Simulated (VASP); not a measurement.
# Ge (Fd-3m) in VASP: further runs

Runs on Ge. Level: PBE+D3(BJ). Tasks: single point, relaxation of cell and atoms.

All numbers are computed with VASP 6.6.1; they aren't measurements. Logs are shortened: lines on timing, memory, paths and dates and some standing lists are left out, and cuts for length are marked.

**What was measured.**

“Electronic and optical properties of SixGe1-x-ySny alloys lattice-matched to Ge”, 2021, arxiv:2109.02782 reports, for a bulk crystal of Ge at 300 K: band gap 0.807 eV (direct).

The runs below are set against these values where they give the same quantity.

### 1 The cell of the first run

The structure is cubic, space group Fd-3m (No. 227). Conventional cell: a = 5.658 Å, b = 5.658 Å, c = 5.658 Å, α = 90.00°, β = 90.00°, γ = 90.00°. Ge (site symmetry -43m) has 4 Ge at 2.45 Å within 3.2 Å.

### 2 Single point, PBE+D3(BJ)

File INCAR:

```
ALGO     = Normal         # electronic algorithm
EDIFF    = 1E-6           # SCF threshold, eV
ENCUT    = 520            # plane-wave cutoff, eV
GGA      = PE             # functional
ISIF     = 2              # what is computed and relaxed
ISMEAR   = 0              # smearing method
IVDW     = 12             # dispersion correction
LASPH    = True           # aspherical terms in the spheres
LCHARG   = False          # write CHGCAR
LREAL    = False          # projectors in reciprocal space
LWAVE    = False          # write WAVECAR
NBANDS   = 21             # bands
NELM     = 100            # most SCF steps
PREC     = Accurate       # precision mode
SIGMA    = 0.1            # smearing width, eV
```

File KPOINTS:

```
k-points
0
Gamma
  6 6 6
```

File POSCAR:

```
Ge
1.0
    0.0000000000      2.8289100000      2.8289100000
    2.8289100000      0.0000000000      2.8289100000
    2.8289100000      2.8289100000      0.0000000000
Ge
2
Direct
    0.0000000000      0.0000000000      0.0000000000
    0.2500000000      0.2500000000      0.2500000000
```

Potentials or basis: VASP PAW PBE potentials, release 64 (Ge_d).

On the command line:

```sh
> cat potpaw_PBE.64/Ge_d/POTCAR > POTCAR
> mpirun -np 1 vasp_std > vasp.out
```

OUTCAR:

```text
EDIFF = 1E-6
   ENCUT = 520
   GGA = PE
   ISIF = 2
   ISMEAR = 0
   IVDW = 12
   LASPH = True
   LREAL = False
   NELM = 100
   PREC = Accurate
 IVDW          = 12

 ion  position               nearest neighbor table
   1  0.000  0.000  0.000-   2 2.45   2 2.45   2 2.45   2 2.45
   2  0.250  0.250  0.250-   1 2.45   1 2.45   1 2.45   1 2.45

  LATTYP: Found a face centered cubic cell.
 ALAT       =     5.6578200000

  Lattice vectors:

 A1 = (   0.0000000000,   2.8289100000,   2.8289100000)
 A2 = (   2.8289100000,   0.0000000000,   2.8289100000)
 A3 = (   2.8289100000,   2.8289100000,   0.0000000000)

Analysis of symmetry for initial positions (statically):
=====================================================================
 Subroutine PRICEL returns:
 Original cell was already a primitive cell.

 Routine SETGRP: Setting up the symmetry group for a
 face centered cubic supercell.

 Subroutine GETGRP returns: Found 48 space group operations
 (whereof 24 operations were pure point group operations)
 out of a pool of 48 trial point group operations.

The static configuration has the point symmetry T_d .
 The point group associated with its full space group is O_h .

Analysis of symmetry for dynamics (positions and initial velocities):
=====================================================================
 Subroutine PRICEL returns:
 Original cell was already a primitive cell.

 Routine SETGRP: Setting up the symmetry group for a
 face centered cubic supercell.

 Subroutine GETGRP returns: Found 48 space group operations
 (whereof 24 operations were pure point group operations)
 out of a pool of 48 trial point group operations.

The dynamic configuration has the point symmetry T_d .
 The point group associated with its full space group is O_h .

 Subroutine INISYM returns: Found 48 space group operations
 (whereof 24 operations are pure point group operations),
 and found     1 'primitive' translations

----------------------------------------------------------------------------------------

                                     Primitive cell

  volume of cell :      45.2780

  direct lattice vectors                    reciprocal lattice vectors
     0.000000000  2.828910000  2.828910000    -0.176746521  0.176746521  0.176746521
     2.828910000  0.000000000  2.828910000     0.176746521 -0.176746521  0.176746521
     2.828910000  2.828910000  0.000000000     0.176746521  0.176746521 -0.176746521
[... 71 lines left out ...]
   LSORBIT =      F    spin-orbit coupling
   LASPH  =      T    aspherical Exc in radial PAW
   ENCUT  =  520.0 eV  38.22 Ry    6.18 a.u.   7.44  7.44  7.44*2*pi/ulx,y,z
   NELM   =    100;   NELMIN=  2; NELMDL= -5     # of ELM steps
   EDIFF  = 0.1E-05   stopping-criterion for ELM
   LREAL  =      F    real-space projection
   EDIFFG = 0.1E-04   stopping-criterion for IOM
   NSW    =      0    number of steps for IOM
   IBRION =     -1    ionic relax: 0-MD 1-quasi-New 2-CG
   NFREE  =      0    steps in history (QN), initial steepest desc. (CG)
   ISIF   =      2    stress and relaxation
   ISYM   =      2    0-nonsym 1-usesym 2-fastsym
   POTIM  = 0.5000    time-step for ionic-motion
   TEBEG  =    0.0;   TEEND  =   0.0 temperature during run
   PSTRESS=    0.0 pullay stress
   NELECT =      28.0000    total number of electrons
   NUPDOWN=      -1.0000    fix difference up-down
   EMIN   =  10.00;   EMAX   =-10.00  energy-range for DOS
   EFERMI =   0.00;   METHOD = LEGACY
   ISMEAR =     0;   SIGMA  =   0.10  broadening in eV -4-tet -1-fermi 0-gaus
   EFERMI_NEDOS =   21; number of points for ismear=-14 and -15
   IALGO  =     38    algorithm
   IMIX   =      4    mixing-type and parameters
     AMIX     =   0.40;   BMIX     =  1.00
     AMIX_MAG =   1.60;   BMIX_MAG =  1.00
  volume/ion in A,a.u.               =      22.64       152.78
  Fermi-wavevector in a.u.,A,eV,Ry     =   1.394756  2.635708 26.468033  1.945346
  Thomas-Fermi vector in A             =   2.518275
   LORBIT       =      0    0 simple, 1 ext, 2 COOP (PROOUT), +10 PAW based schemes
   GGA     = PE    functional components
   LHFCALC =     F    Hartree Fock is set to
   AEXX    =    0.0000 exact exchange contribution
   IVDW    =    12    specifies the selected vdW correction
   LEPSILON=     F    determine dielectric tensor
   LRPA    =     F    only Hartree local field effects (RPA)
 non-spin polarized calculation
 Gauss-broadening in eV      SIGMA  =   0.10
  energy-cutoff  :      520.00
  volume of cell :       45.28
 maximum number of plane-waves:      1243
 NGX is ok and might be reduce to    30
   NGX = 15   NGY = 15   NGZ = 15

 number of electron      28.0000022 magnetization

 Free energy of the ion-electron system (eV)
  ---------------------------------------------------
  ext. energy  EPLUGINS =         0.00000000
  ---------------------------------------------------
  free energy    TOTEN  =        -8.96534322 eV

  energy without entropy =       -8.96430504  energy(sigma->0) =       -8.96482413

 E-fermi :   5.0528     XC(G=0):  -9.9174

 val. band max:        5.0375041587   @ k =   0.0000   0.0000   0.0000
 cond. band min:       5.1857126791   @ k =   0.5000   0.0000   0.0000
 fundamental gap:      0.1482085204
 Fermi energy:         5.0528485338

 k-point     1 :       0.0000    0.0000    0.0000
  band No.  band energies     occupation
      1     -19.8102      2.00000
      2     -19.8102      2.00000
      3     -19.8102      2.00000
      4     -19.7742      2.00000
      5     -19.7742      2.00000
      6     -19.5636      2.00000
[... 373 lines left out ...]
     20      16.0468      0.00000
     21      17.9475      0.00000

------------------------ aborting loop because EDIFF is reached ----------------------------------------

 Edisp (eV)   -0.59423

 E8    (eV) :    -0.2663

  FORCE on cell =-STRESS in cart. coord.  units (eV):
  Direction    XX          YY          ZZ          XY          YZ          ZX
  --------------------------------------------------------------------------------------
  -------------------------------------------------------------------------------------
  Total       0.39280     0.39280     0.39280     0.00000    -0.00000     0.00000
  in kB      13.89919    13.89919    13.89919     0.00000    -0.00000     0.00000
  external pressure =       13.90 kB  Pullay stress =        0.00 kB

 VOLUME and BASIS-vectors are now :
 -----------------------------------------------------------------------------
  energy-cutoff  :      520.00
  volume of cell :       45.28
      direct lattice vectors                 reciprocal lattice vectors
     0.000000000  2.828910000  2.828910000    -0.176746521  0.176746521  0.176746521
     2.828910000  0.000000000  2.828910000     0.176746521 -0.176746521  0.176746521
     2.828910000  2.828910000  0.000000000     0.176746521  0.176746521 -0.176746521

 POSITION                                       TOTAL-FORCE (eV/Angst)
 -----------------------------------------------------------------------------------
      0.00000      0.00000      0.00000         0.000000      0.000000      0.000000
      1.41446      1.41446      1.41446        -0.000000     -0.000000     -0.000000
 -----------------------------------------------------------------------------------
    total drift:                                0.000000      0.000000      0.000000

  FREE ENERGIE OF THE ION-ELECTRON SYSTEM (eV)
  ---------------------------------------------------
  free  energy   TOTEN  =        -9.5595703916 eV

  energy  without entropy=       -9.5585322076  energy(sigma->0) =       -9.55905130
```

OSZICAR:

```text
N       E                     dE             d eps       ncg     rms          rms(c)
DAV:   1     0.189409296994E+03    0.18941E+03   -0.14670E+04   749   0.362E+03
DAV:   2     0.192832269808E+02   -0.17013E+03   -0.16427E+03   677   0.624E+02
DAV:   3    -0.812069938409E+01   -0.27404E+02   -0.27241E+02   762   0.146E+02
DAV:   4    -0.903988749463E+01   -0.91919E+00   -0.91857E+00   742   0.311E+01
DAV:   5    -0.905543147106E+01   -0.15544E-01   -0.15544E-01   757   0.442E+00    0.323E+00
DAV:   6    -0.899479024747E+01    0.60641E-01   -0.22293E-02   755   0.142E+00    0.192E+00
DAV:   7    -0.896332727341E+01    0.31463E-01   -0.50170E-02   755   0.199E+00    0.151E-01
DAV:   8    -0.896517523274E+01   -0.18480E-02   -0.62062E-03   732   0.953E-01    0.448E-02
DAV:   9    -0.896532022572E+01   -0.14499E-03   -0.21722E-04   775   0.204E-01    0.164E-02
DAV:  10    -0.896534151323E+01   -0.21288E-04   -0.45748E-05   737   0.823E-02    0.648E-03
DAV:  11    -0.896534313101E+01   -0.16178E-05   -0.70753E-06   784   0.448E-02    0.178E-03
DAV:  12    -0.896534322351E+01   -0.92503E-07   -0.17769E-07   469   0.666E-03
   1 F= -.95595704E+01 E0= -.95590513E+01  d E =-.103818E-02
```

Run time: 11 s. Hardware: 1 thread of Intel Xeon Platinum 8488C (Sapphire Rapids), shared host; peak memory 0.17 GiB.

Results:

```
Free energy                : -9.5596 eV
Pressure                   : 1.4 GPa
Dispersion energy per atom : -0.297 eV
```

Caveat: pairwise dispersion overbinds metals, which lowers pressure and volume.

### 3 Single point, PBE+D3(BJ)

This run uses another cell than the first one, of 23.14 Å³/atom, 1.022 times its volume.

File INCAR:

```
  PREC = Accurate
  ENCUT = 520
  EDIFF = 1E-6
  ISMEAR = 0
  SIGMA = 0.1
  LREAL = F
  LASPH = T
  NELM = 80
  ALGO = Normal
  ISIF = 2
  LWAVE = F
  LCHARG = F
  GGA = PE
  IVDW = 12
  NBANDS = 21
```

File KPOINTS:

```
regular mesh
0
Gamma
  14 14 14
```

File POSCAR:

```
Ge
1.0
    0.0000000000      2.8496956755      2.8496956755
    2.8496956755      0.0000000000      2.8496956755
    2.8496956755      2.8496956755      0.0000000000
Ge
2
Direct
    0.0000000000      0.0000000000      0.0000000000
    0.2500000000      0.2500000000      0.2500000000
```

Potentials or basis: VASP PAW PBE potentials, release 64 (Ge_d).

On the command line:

```sh
> cat potpaw_PBE.64/Ge_d/POTCAR > POTCAR
> mpirun -np 1 vasp_std > vasp.out
```

It took 1.7 min on 1 thread of Intel Xeon Platinum 8488C (Sapphire Rapids), shared host; peak memory 0.22 GiB.

The run converged. Its results:

| Property | Result |
| --- | --- |
| Free energy | -9.6084 eV |
| Pressure | -0.1 GPa |
| Band gap on the k mesh | zero (filled and empty bands touch) |
| Dispersion energy per atom | -0.290 eV |

Levels at points of the mesh, in eV from the Fermi level:
```tsv
k point	band 10	band 11	band 12	band 13	band 14	band 15	band 16	band 17	band 18	band 19
(0.00, 0.00, 0.00)	-24.57	-12.63	-0.19	-0.03	-0.03	-0.03	2.52	2.52	2.52	6.35
(0.50, 0.00, 0.00)	-24.54	-10.60	-7.52	-1.40	-1.40	0.09	3.71	3.71	7.10	10.40
(0.50, 0.50, 0.00)	-24.53	-8.83	-8.83	-3.02	-3.02	0.76	0.76	9.31	9.31	11.36
```

Caveat: pairwise dispersion overbinds metals, which lowers pressure and volume.

### 4 Relaxation of cell and atoms, PBE+D3(BJ)

File INCAR:

```
PREC = Accurate
ENCUT = 600
EDIFF = 1E-6
ISMEAR = 0
SIGMA = 0.1
LREAL = F
LASPH = T
NELM = 100
ALGO = Normal
ISIF = 3
LWAVE = F
LCHARG = F
GGA = PE
IVDW = 12
IBRION = 2
NSW = 100
EDIFFG = -0.005
```

File KPOINTS:

```
Automatic mesh
0
Gamma
  14 14 14
```

File POSCAR:

```
Ge
1.0
    0.0000000000      2.8289100000      2.8289100000
    2.8289100000      0.0000000000      2.8289100000
    2.8289100000      2.8289100000      0.0000000000
Ge
2
Direct
    0.0000000000      0.0000000000      0.0000000000
    0.2500000000      0.2500000000      0.2500000000
```

Potentials or basis: VASP PAW PBE potentials, release 64 (Ge_d).

On the command line:

```sh
> cat potpaw_PBE.64/Ge_d/POTCAR > POTCAR
> mpirun -np 1 vasp_std > vasp.out
```

OUTCAR:

```text
PREC = Accurate
   ENCUT = 600
   EDIFF = 1E-6
   ISMEAR = 0
   LREAL = F
   LASPH = T
   NELM = 100
   ISIF = 3
   GGA = PE
   IVDW = 12
   IBRION = 2
   NSW = 100
   EDIFFG = -0.005
 IVDW          = 12

 ion  position               nearest neighbor table
   1  0.000  0.000  0.000-   2 2.45   2 2.45   2 2.45   2 2.45
   2  0.250  0.250  0.250-   1 2.45   1 2.45   1 2.45   1 2.45

  LATTYP: Found a face centered cubic cell.
 ALAT       =     5.6578200000

  Lattice vectors:

 A1 = (   0.0000000000,   2.8289100000,   2.8289100000)
 A2 = (   2.8289100000,   0.0000000000,   2.8289100000)
 A3 = (   2.8289100000,   2.8289100000,   0.0000000000)

Analysis of symmetry for initial positions (statically):
=====================================================================
 Subroutine PRICEL returns:
 Original cell was already a primitive cell.

 Routine SETGRP: Setting up the symmetry group for a
 face centered cubic supercell.

 Subroutine GETGRP returns: Found 48 space group operations
 (whereof 24 operations were pure point group operations)
 out of a pool of 48 trial point group operations.

The static configuration has the point symmetry T_d .
 The point group associated with its full space group is O_h .

Analysis of symmetry for dynamics (positions and initial velocities):
=====================================================================
 Subroutine PRICEL returns:
 Original cell was already a primitive cell.
[... 144 lines left out ...]
  volume of cell :       45.28
 maximum number of plane-waves:      1526
   NGX = 15   NGY = 15   NGZ = 15

--------------------------------------- Ionic step        1  -------------------------------------------

 number of electron      28.0000013 magnetization

 Free energy of the ion-electron system (eV)
  ---------------------------------------------------
  ext. energy  EPLUGINS =         0.00000000
  ---------------------------------------------------
  free energy    TOTEN  =        -9.00985245 eV

  energy without entropy =       -9.00973944  energy(sigma->0) =       -9.00979594

------------------------ aborting loop because EDIFF is reached ----------------------------------------

 Edisp (eV)   -0.59423

 E8    (eV) :    -0.2663
[... 111 lines left out ...]
--------------------------------------- Ionic step        4  -------------------------------------------

 number of electron      28.0000026 magnetization

 Free energy of the ion-electron system (eV)
  ---------------------------------------------------
  ext. energy  EPLUGINS =         0.00000000
  ---------------------------------------------------
  free energy    TOTEN  =        -9.02750782 eV

  energy without entropy =       -9.02731954  energy(sigma->0) =       -9.02741368

 E-fermi :   4.8071     XC(G=0):  -9.8215

 val. band max:        4.7807433905   @ k =   0.0000   0.0000   0.0000
 cond. band min:       4.8995524350   @ k =   0.5000   0.0000   0.0000
 fundamental gap:      0.1188090446
 Fermi energy:         4.8070706131

 k-point     1 :       0.0000    0.0000    0.0000
  band No.  band energies     occupation
      1     -20.0043      2.00000
      2     -20.0043      2.00000
      3     -20.0043      2.00000
      4     -19.9698      2.00000
      5     -19.9698      2.00000
      6     -19.7708      2.00000
[... 481 lines left out ...]
      5     -19.9209      2.00000
      6     -19.8316      2.00000
[... 10 lines left out ...]
     17       9.6251      0.00000
     18       9.6936      0.00000

 [... further k-points ...]

------------------------ aborting loop because EDIFF is reached ----------------------------------------

 Edisp (eV)   -0.58104

 E8    (eV) :    -0.2603
[... 25 lines left out ...]
  FREE ENERGIE OF THE ION-ELECTRON SYSTEM (eV)
  ---------------------------------------------------
  free  energy   TOTEN  =        -9.6085520077 eV

  energy  without entropy=       -9.6083637266  energy(sigma->0) =       -9.60845787

 reached required accuracy - stopping structural energy minimisation
```

OSZICAR:

```text
N       E                     dE             d eps       ncg     rms          rms(c)
DAV:   1     0.171659988961E+03    0.17166E+03   -0.16649E+04  3796   0.461E+03
[... 29 lines left out ...]
       N       E                     dE             d eps       ncg     rms          rms(c)
DAV:   1    -0.902927684924E+01   -0.39693E-03   -0.25341E-02  4954   0.334E+00    0.249E-01
DAV:   2    -0.902795038545E+01    0.13265E-02   -0.18785E-03  4858   0.926E-01    0.124E-01
DAV:   3    -0.902753303527E+01    0.41735E-03   -0.71597E-04  4938   0.501E-01    0.297E-02
DAV:   4    -0.902750845030E+01    0.24585E-04   -0.85181E-05  4790   0.197E-01    0.640E-03
DAV:   5    -0.902750744151E+01    0.10088E-05   -0.64046E-06  3818   0.508E-02    0.453E-03
DAV:   6    -0.902750782340E+01   -0.38190E-06   -0.44140E-07  1922   0.144E-02
   4 F= -.96085520E+01 E0= -.96084579E+01  d E =-.447239E-02
```

CONTCAR:

```text
Ge
   1.00000000000000
     0.0000000000000000    2.8496246791867756    2.8496246791867756
     2.8496246791867756    0.0000000000000000    2.8496246791867756
     2.8496246791867756    2.8496246791867756   -0.0000000000000000
  Ge
     2
Direct
     0.0000000000000000    0.0000000000000000    0.0000000000000000
     0.2500000000000000    0.2500000000000000    0.2500000000000000

  0.00000000E+00  0.00000000E+00  0.00000000E+00
  0.00000000E+00  0.00000000E+00  0.00000000E+00
```

It used 110 s of CPU time on 1 thread of Intel Xeon 6975P-C, on a shared host.

Results:

```yaml
Free_energy: -9.6086 eV
Relaxed_volume: 23.14 Å³/atom
Relaxed_cell: a = 4.030 Å, b = 4.030 Å, c = 4.030 Å, α = 60.00°, β = 60.00°, γ = 60.00°
Space_group_after_relaxing_to_0.05_Å: Fd-3m (No. 227)
Energy_gained_by_relaxing: 2.2 meV/atom
Ionic_steps: 4
Pressure_after_relaxing: 0.0 GPa
Band_gap_on_the_k_mesh: zero (filled and empty bands touch)
Dispersion_energy_per_atom: -0.291 eV
```

Step by step:
```tsv
step	energy change (eV)	largest force (eV/Å)	pressure (GPa)	volume (Å³)
1	0.0000	0.0000	1.41	45.28
2	-0.0040	0.0000	-0.11	46.60
3	-0.0044	0.0000	-0.15	46.39
4	-0.0045	0.0000	0.00	46.28
```

Final structure:
```
CELL_PARAMETERS angstrom
0.00000 2.84962 2.84962
2.84962 0.00000 2.84962
2.84962 2.84962 0.00000
ATOMIC_POSITIONS crystal
Ge 0.00000 0.00000 0.00000
Ge 0.25000 0.25000 0.25000
```

Caveat: pairwise dispersion overbinds metals, which lowers pressure and volume. Zero-point motion and thermal expansion aren't in these numbers.

### 5 Summary

```csv
task,cell,k mesh,cutoff (eV),gap on the mesh (eV),pressure (GPa)
single point,"a = 4.001 Å, angles 60.0°, 2 atoms",6 × 6 × 6,520,-,1.4
single point,"a = 4.030 Å, angles 60.0°, 2 atoms",14 × 14 × 14,520,none,-0.1
relaxation of cell and atoms,"relaxed from a = 4.001 Å, angles 60.0°, 2 atoms",14 × 14 × 14,600,none,0.0
```

Alike in all rows: level PBE+D3(BJ); potentials or basis VASP PAW PBE potentials, release 64 (Ge_d); no spin polarisation; smearing gaussian 0.1 eV.

Caveats: pairwise dispersion overbinds metals, which lowers pressure and volume.

Total energies depend on the potentials used, so only differences within one code and one set of settings carry meaning.

### 6 Against experiment

Step 3. Measured gap of Ge: 0.807 eV (direct; 300 K; “Electronic and optical properties of SixGe1-x-ySny alloys lattice-matched to Ge”, 2021, arxiv:2109.02782). This calculation gives 0.00 eV (-0.81 eV). 3 values of this kind are on record (0.666 to 0.807 eV); this one was drawn at random among those near their median. Spin-orbit coupling on Ge is left out. The value is that of PBE+D3(BJ) on a finite k mesh, which can miss the band edges, without temperature or zero-point motion. Semilocal functionals fall short of measured gaps as a rule.
